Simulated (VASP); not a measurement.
Runs of VASP 6.6.1 on CoO. The structure is that of space group F-43m (No. 216), or close to it. The cells are those of the table. 

```tsv
cell	gap on the mesh (eV)	pressure (GPa)
a = 3.166 Å, angles 60.0°, 2 atoms	none	-18.7
a = 3.360 Å, angles 60.0°, 2 atoms	none	(a)
a = 3.211 Å, angles 60.0°, 2 atoms	none	-23.0
a = 3.255 Å, angles 60.0°, 2 atoms	none	-26.2
```

Alike in all rows: task single point; level r2SCAN+U; potentials or basis VASP PAW PBE potentials, release 64 (Co, O); no spin polarisation; Co d U = 3.32 eV; k mesh 10 × 10 × 10; cutoff (eV) 660; smearing gaussian 0.02 eV.

Problem. Fill in the values left out.

Solution. (a) -31.0.

Caveats: the cell stands under tension; the PAW data sets were made with another functional, which shifts forces and pressure a little; an odd number of electrons without spin polarisation forces a metal; a magnetic or distorted state may lie lower; the run has no spin polarisation; U without spin polarisation on a metal has little footing.

A gap of «none» marks levels without a gap at the run's occupations.

Run times: 4 timed runs behind this (r2SCAN+U single point; inputs of 2 atoms) needed 83 s to 3 min of wall time each, on one MPI rank of Intel Xeon (Emerald Rapids) or Intel Xeon 8481C. Launch command: `mpirun -np 1 vasp_std > vasp.out`. The hosts were shared with other jobs.
